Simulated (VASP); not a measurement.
Here is a VASP 6.6.1 calculation.

INCAR

```
SYSTEM = Ti
PREC = Accurate
ENCUT = 520
EDIFF = 1E-6
ISMEAR = 0
SIGMA = 0.1
LREAL = .False.
LASPH = .True.
NELM = 100
ALGO = Normal
ISIF = 2
LWAVE = .False.
LCHARG = .False.
LDIPOL = .True.
IDIPOL = 3
DIPOL = 0.5 0.5 0.500
GGA = PS
IBRION = 2
NSW = 70
EDIFFG = -0.03
```

File KPOINTS:

```
Automatic mesh
0
Gamma
  11 11 1
  0 0 0
```

File POSCAR:

```
Ti
1.0
    2.7797925770      0.0000000000      0.0000000000
   -0.9265975257      2.6208135753      0.0000000000
    0.0000000000      0.0000000000     18.5393822696
Ti
3
Selective dynamics
Direct
    0.5000000000      0.5000000000      0.3775746084  F F F
    0.0000000000      0.0000000000      0.5000000000  T T T
    0.5000000000      0.5000000000      0.6224253916  T T T
```

Potentials or basis: VASP PAW PBE potentials, release 64 (Ti_sv).

The run is started by

```console
$ cat potpaw_PBE.64/Ti_sv/POTCAR > POTCAR
$ mpirun -np 1 vasp_std > vasp.out
```

Question: What does it give for the band gap on the k mesh?

Answer: Zero (bands 18 and 19 overlap by 0.66 eV).

Question: Estimate the energy gained by relaxing.

Answer: 20.2 meV/atom.

Final structure:
```
CELL_PARAMETERS angstrom
2.77979 0.00000 0.00000
-0.92660 2.62081 0.00000
0.00000 0.00000 18.53938
ATOMIC_POSITIONS crystal
Ti 0.50000 0.50000 0.37757
Ti 0.00000 0.00000 0.49260
Ti 0.50000 0.50000 0.60781
```

Run time: the PBEsol relaxation behind this (3 atoms in its input) took 10 min of wall time on one MPI rank of Intel Xeon Platinum 8488C (Sapphire Rapids). The host was shared, so the time is rough.
